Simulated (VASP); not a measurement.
# Ti in VASP: a series of runs

The runs below take Ti through single point, with PBE.

All numbers are computed with VASP 6.6.1; they aren't measurements. Logs are shortened: lines on timing, memory, paths and dates and some standing lists are left out, and cuts for length are marked.

## 1. The cell of the first run

The typed cell holds 1 atom: a = 2.905 Å, b = 2.905 Å, c = 2.426 Å, α = 90.00°, β = 90.00°, γ = 120.09°.

The cell was generated, and may not be a known phase.

## 2. Single point, PBE

The input, INCAR:

```
PREC = Accurate
ENCUT = 520
EDIFF = 1E-7
ISMEAR = 0
SIGMA = 0.1
LREAL = False
LASPH = True
NELM = 100
ALGO = Fast
ISIF = 2
LWAVE = False
LCHARG = True
GGA = PE
LELF = True
LVHAR = True
NBANDS = 12
```

The input, KPOINTS:

```
Automatic mesh
0
Gamma
  4 4 8
```

The input, POSCAR:

```
Ti
1.0
    1.4507421214     -2.5172486050      0.0000000000
    1.4507421214      2.5172486050      0.0000000000
    0.0000000000      0.0000000000      2.4260492026
Ti
1
Direct
    0.0000000000      0.0000000000      0.0000000000
```

Potentials or basis: VASP PAW PBE potentials, release 64 (Ti_sv).

Launch:

```
cat potpaw_PBE.64/Ti_sv/POTCAR > POTCAR
mpirun -np 1 vasp_std > vasp.out
```

OUTCAR:

```text
PREC = Accurate
   ENCUT = 520
   EDIFF = 1E-7
   ISMEAR = 0
   LREAL = False
   LASPH = True
   NELM = 100
   ISIF = 2
   GGA = PE

 ion  position               nearest neighbor table
   1  0.000  0.000  0.000-

  LATTYP: Found a base centered orthorhombic cell.
 ALAT       =     2.9014842428
 B/A-ratio  =     1.7351454596
 C/A-ratio  =     0.8361407471

  Lattice vectors:

 A1 = (   1.4507421214,  -2.5172486050,   0.0000000000)
 A2 = (   1.4507421214,   2.5172486050,   0.0000000000)
 A3 = (   0.0000000000,   0.0000000000,   2.4260492026)

Analysis of symmetry for initial positions (statically):
=====================================================================
 Subroutine PRICEL returns:
 Original cell was already a primitive cell.

 Routine SETGRP: Setting up the symmetry group for a
 base centered orthorhombic supercell.

 Subroutine GETGRP returns: Found  8 space group operations
 (whereof  8 operations were pure point group operations)
 out of a pool of  8 trial point group operations.

The static configuration has the point symmetry D_2h.

Analysis of symmetry for dynamics (positions and initial velocities):
=====================================================================
 Subroutine PRICEL returns:
 Original cell was already a primitive cell.

 Routine SETGRP: Setting up the symmetry group for a
 base centered orthorhombic supercell.

 Subroutine GETGRP returns: Found  8 space group operations
 (whereof  8 operations were pure point group operations)
 out of a pool of  8 trial point group operations.

The dynamic configuration has the point symmetry D_2h.

 Subroutine INISYM returns: Found  8 space group operations
 (whereof  8 operations are pure point group operations),
 and found     1 'primitive' translations

----------------------------------------------------------------------------------------

                                     Primitive cell

  volume of cell :      17.7193

  direct lattice vectors                    reciprocal lattice vectors
     1.450742121 -2.517248605  0.000000000     0.344651191 -0.198629567  0.000000000
     1.450742121  2.517248605  0.000000000     0.344651191  0.198629567  0.000000000
     0.000000000  0.000000000  2.426049203     0.000000000  0.000000000  0.412192794

  length of vectors
     2.905373167  2.905373167  2.426049203     0.397791589  0.397791589  0.412192794

  position of ions in fractional coordinates (direct lattice)
     0.000000000  0.000000000  0.000000000

  ion indices of the primitive-cell ions
   primitive index   ion index
                 1           1

----------------------------------------------------------------------------------------

 KPOINTS: Automatic mesh

Automatic generation of k-mesh.
 Grid dimensions read from file:
 generate k-points for:    4    4    8

 Generating k-lattice:

  Cartesian coordinates                     Fractional coordinates (reciprocal lattice)
     0.086162798 -0.049657392  0.000000000     0.250000000  0.000000000  0.000000000
     0.086162798  0.049657392  0.000000000     0.000000000  0.250000000  0.000000000
     0.000000000  0.000000000  0.051524099     0.000000000  0.000000000  0.125000000

  Length of vectors
     0.099447897  0.099447897  0.051524099

  Shift w.r.t. Gamma in fractional coordinates (k-lattice)
     0.000000000  0.000000000  0.000000000

 Subroutine IBZKPT returns following result:
 ===========================================

 Found     35 irreducible k-points:

 Following reciprocal coordinates:
            Coordinates               Weight
  0.000000  0.000000  0.000000      1.000000
  0.250000  0.000000  0.000000      4.000000
  0.500000  0.000000  0.000000      2.000000
  0.250000  0.250000  0.000000      2.000000
  0.500000  0.250000  0.000000      4.000000
 -0.250000  0.250000  0.000000      2.000000
[... 16 lines left out ...]
  0.250000  0.000000  0.375000      8.000000
  0.500000  0.000000  0.375000      4.000000
 [... further k-points ...]
   k-points           NKPTS =     35   k-points in BZ     NKDIM =     35   number of bands    NBANDS=     12
   number of dos      NEDOS =    301   number of ions     NIONS =      1
   total plane-waves  NPLWV =  10368
   dimension x,y,z NGX =    24 NGY =   24 NGZ =   18
   dimension x,y,z NGXF=    48 NGYF=   48 NGZF=   36
   ions per type =               1
   NGX,Y,Z   is equivalent  to a cutoff of  13.73, 13.73, 12.33 a.u.
   NGXF,Y,Z  is equivalent  to a cutoff of  27.47, 27.47, 24.67 a.u.
 SYSTEM =  unknown system
   PREC   = accura    normal or accurate (medium, high low for compatibility)
   ISTART =      0    job   : 0-new  1-cont  2-samecut
   ICHARG =      2    charge: 1-file 2-atom 10-const
   ISPIN  =      1    spin polarized calculation?
   LNONCOLLINEAR =      F non collinear calculations
   LSORBIT =      F    spin-orbit coupling
   LASPH  =      T    aspherical Exc in radial PAW
   ENCUT  =  520.0 eV  38.22 Ry    6.18 a.u.   5.40  5.40  4.51*2*pi/ulx,y,z
   NELM   =    100;   NELMIN=  2; NELMDL= -5     # of ELM steps
   EDIFF  = 0.1E-06   stopping-criterion for ELM
   LREAL  =      F    real-space projection
   EDIFFG = 0.1E-05   stopping-criterion for IOM
   NSW    =      0    number of steps for IOM
   IBRION =     -1    ionic relax: 0-MD 1-quasi-New 2-CG
   NFREE  =      0    steps in history (QN), initial steepest desc. (CG)
   ISIF   =      2    stress and relaxation
   ISYM   =      2    0-nonsym 1-usesym 2-fastsym
   POTIM  = 0.5000    time-step for ionic-motion
   TEBEG  =    0.0;   TEEND  =   0.0 temperature during run
   PSTRESS=    0.0 pullay stress
   NELECT =      12.0000    total number of electrons
   NUPDOWN=      -1.0000    fix difference up-down
   EMIN   =  10.00;   EMAX   =-10.00  energy-range for DOS
   EFERMI =   0.00;   METHOD = LEGACY
   ISMEAR =     0;   SIGMA  =   0.10  broadening in eV -4-tet -1-fermi 0-gaus
   EFERMI_NEDOS =   21; number of points for ismear=-14 and -15
   IALGO  =     68    algorithm
   IMIX   =      4    mixing-type and parameters
     AMIX     =   0.40;   BMIX     =  1.00
     AMIX_MAG =   1.60;   BMIX_MAG =  1.00
  volume/ion in A,a.u.               =      17.72       119.58
  Fermi-wavevector in a.u.,A,eV,Ry     =   1.437650  2.716765 28.121045  2.066838
  Thomas-Fermi vector in A             =   2.556704
   LORBIT       =      0    0 simple, 1 ext, 2 COOP (PROOUT), +10 PAW based schemes
   GGA     = PE    functional components
   LHFCALC =     F    Hartree Fock is set to
   AEXX    =    0.0000 exact exchange contribution
   IVDW    =     0    specifies the selected vdW correction
   LEPSILON=     F    determine dielectric tensor
   LRPA    =     F    only Hartree local field effects (RPA)
 non-spin polarized calculation
 RMM-DIIS sequential band-by-band and
 Gauss-broadening in eV      SIGMA  =   0.10
  energy-cutoff  :      520.00
  volume of cell :       17.72
 maximum number of plane-waves:       497
 NGX is ok and might be reduce to    24

 number of electron      12.0000000 magnetization

 Free energy of the ion-electron system (eV)
  ---------------------------------------------------
  ext. energy  EPLUGINS =         0.00000000
  ---------------------------------------------------
  free energy    TOTEN  =        -7.36693304 eV

  energy without entropy =       -7.35543845  energy(sigma->0) =       -7.36118574

 E-fermi :   7.8345     XC(G=0): -11.3330

 val. band max:        7.7272062103   @ k =   0.2500   0.0000   0.0000
 cond. band min:       7.8850827641   @ k =  -0.2500   0.2500   0.1250
 fundamental gap:      0.1578765538
 Fermi energy:         7.8344887076

 k-point     1 :       0.0000    0.0000    0.0000
  band No.  band energies     occupation
      1     -48.7082      2.00000
      2     -24.6541      2.00000
      3     -24.6517      2.00000
      4     -24.0310      2.00000
      5       2.0978      2.00000
      6       6.5097      2.00000
      7       8.7329      0.00000
      8       8.7564      0.00000
      9      12.1895      0.00000
     10      12.1927      0.00000
     11      22.0772      0.00000
     12      27.1150      0.00000

 k-point     2 :       0.2500    0.0000    0.0000
  band No.  band energies     occupation
      1     -48.6651      2.00000
      2     -24.9308      2.00000
      3     -24.7170      2.00000
      4     -24.0075      2.00000
      5       3.7217      2.00000
      6       6.8174      2.00000
      7       7.7272      1.87078
      8       9.9147      0.00000
      9      11.6046      0.00000
     10      12.0750      0.00000
     11      19.5167      0.00000
     12      22.7895      0.00000

 k-point     3 :       0.5000    0.0000    0.0000
  band No.  band energies     occupation
      1     -48.6215      2.00000
      2     -25.2005      2.00000
      3     -24.7796      2.00000
      4     -23.9838      2.00000
      5       5.4098      2.00000
      6       6.9033      2.00000
      7       8.0215      0.00819
      8      11.0904      0.00000
      9      11.5123      0.00000
     10      11.9621      0.00000
     11      15.1469      0.00000
     12      19.9634      0.00000
[... 286 lines left out ...]
 k-point    23 :       0.2500    0.0000    0.3750
  band No.  band energies     occupation
      1     -48.4266      2.00000
      2     -25.3764      2.00000
      3     -24.7510      2.00000
      4     -24.5625      2.00000
      5       5.9121      2.00000
      6       7.9375      0.14512
      7       9.2919      0.00000
      8       9.4337      0.00000
      9      10.5426      0.00000
     10      11.5552      0.00000
     11      17.8600      0.00000
     12      22.1401      0.00000

 k-point    24 :       0.5000    0.0000    0.3750
  band No.  band energies     occupation
      1     -48.3867      2.00000
      2     -25.3251      2.00000
      3     -24.9921      2.00000
      4     -24.6194      2.00000
      5       5.6459      2.00000
      6       7.2491      2.00000
      7       8.9780      0.00000
      8      11.7990      0.00000
      9      11.8135      0.00000
     10      13.7912      0.00000
     11      15.0569      0.00000
     12      21.9329      0.00000

 [... further k-points ...]
[... 5 lines left out ...]
  --------------------------------------------------------------------------------------
  -------------------------------------------------------------------------------------
  Total       -0.0149396     -0.0306632      0.0150009     -0.0000000      0.0000000      0.0000000
  in kB       -1.3508420     -2.7725651      1.3563810     -0.0000000      0.0000000      0.0000000
  external PRESSURE =      -0.9223421 kB  Pullay stress =       0.0000000 kB

 VOLUME and BASIS-vectors are now :
 -----------------------------------------------------------------------------
  energy-cutoff  :      520.00
  volume of cell :       17.72
      direct lattice vectors                 reciprocal lattice vectors
     1.450742121 -2.517248605  0.000000000     0.344651191 -0.198629567  0.000000000
     1.450742121  2.517248605  0.000000000     0.344651191  0.198629567  0.000000000
     0.000000000  0.000000000  2.426049203     0.000000000  0.000000000  0.412192794

 POSITION                                       TOTAL-FORCE (eV/Angst)
 -----------------------------------------------------------------------------------
      0.00000      0.00000      0.00000         0.000000     -0.000000      0.000000
 -----------------------------------------------------------------------------------
    total drift:                               -0.000000     -0.000000     -0.000000

  FREE ENERGIE OF THE ION-ELECTRON SYSTEM (eV)
  ---------------------------------------------------
  free  energy   TOTEN  =        -7.3669330355 eV

  energy  without entropy=       -7.3554384504  energy(sigma->0) =       -7.36118574
```

Run time: 9.3 s. Hardware: 1 thread of AMD EPYC 9R45 (Zen 5), shared host; peak memory 0.1 GiB.

What came out:

| Item | Value |
| --- | --- |
| Free energy | -7.3669 eV |
| Pressure | -0.1 GPa |
| Band gap on the k mesh | zero (bands 6 and 7 overlap by 1.80 eV) |

Levels at points of the mesh, in eV from the Fermi level:
```tsv
k point	band 2	band 3	band 4	band 5	band 6	band 7	band 8	band 9	band 10	band 11
(0.00, 0.00, 0.00)	-32.49	-32.49	-31.87	-5.74	-1.32	0.90	0.92	4.36	4.36	14.24
(0.50, 0.00, 0.00)	-33.03	-32.61	-31.82	-2.42	-0.93	0.19	3.26	3.68	4.13	7.31
(0.50, 0.50, 0.00)	-33.03	-32.61	-31.82	-2.43	-0.93	0.17	3.26	3.67	4.13	7.29
(0.00, 0.00, 0.50)	-33.49	-32.31	-32.31	-1.22	0.76	1.48	1.49	1.79	1.81	9.10
(0.50, 0.00, 0.50)	-33.38	-32.79	-32.43	-2.51	-0.21	0.77	4.02	5.32	6.61	6.87
(0.50, 0.50, 0.50)	-33.38	-32.79	-32.42	-2.51	-0.21	0.78	4.01	5.31	6.59	6.85
```

Caveat: the k points lie up to 0.62 Å⁻¹ apart, too coarse for converged energies and pressures of a metal.

## 3. Single point, PBE

This run uses another cell than the first one, of 17.63 Å³/atom.

The input, INCAR:

```
PREC = Accurate ; ENCUT = 520
EDIFF = 1E-7 ; ISMEAR = 0
SIGMA = 0.1 ; LREAL = False
LASPH = True ; NELM = 100
ALGO = Fast ; ISIF = 2
LWAVE = False ; LCHARG = False
GGA = PE ; NBANDS = 12
```

The input, KPOINTS:

```
Automatic mesh
0
Gamma
  6 6 8
```

The input, POSCAR:

```
Ti
1.0
    2.7382641783      0.0000000000      0.0000000000
   -1.3691320892      2.3714063407      0.0000000000
    0.0000000000      0.0000000000      2.7152711686
Ti
1
Direct
    0.0000000000      0.0000000000      0.0000000000
```

Potentials or basis: VASP PAW PBE potentials, release 64 (Ti_sv).

Launch:

```
cat potpaw_PBE.64/Ti_sv/POTCAR > POTCAR
mpirun -np 1 vasp_std > vasp.out
```

It took 7.9 s on 1 thread of AMD EPYC 9R45 (Zen 5), shared host; peak memory 0.09 GiB.

It converged, with:

```
Free energy            : -7.4681 eV
Pressure               : -0.1 GPa
Band gap on the k mesh : zero (bands 6 and 7 overlap by 0.49 eV)
```

Stress tensor (GPa, compression positive):
```
-0.17  0.00  0.00
 0.00 -0.17  0.00
 0.00  0.00 -0.04
```

Levels at points of the mesh, in eV from the Fermi level:
```csv
k point,band 2,band 3,band 4,band 5,band 6,band 7,band 8,band 9,band 10,band 11
"(0.00, 0.00, 0.00)",-32.51,-32.31,-32.31,-5.81,-1.29,1.13,1.13,3.89,3.89,14.44
"(0.50, 0.00, 0.00)",-33.19,-32.51,-32.41,-2.41,-0.40,0.92,1.79,3.48,4.35,8.39
"(0.00, 0.00, 0.50)",-33.19,-32.25,-32.25,-2.29,-0.59,1.52,1.52,2.53,2.53,6.82
"(0.50, 0.00, 0.50)",-33.09,-33.02,-32.44,-2.41,-1.15,1.69,4.46,4.66,6.05,6.18
```

Caveat: the k points lie up to 0.44 Å⁻¹ apart.

(Continued in part 2 of 2.)

The gap in the log of VASP goes by the Fermi energy; the results here count the filled bands.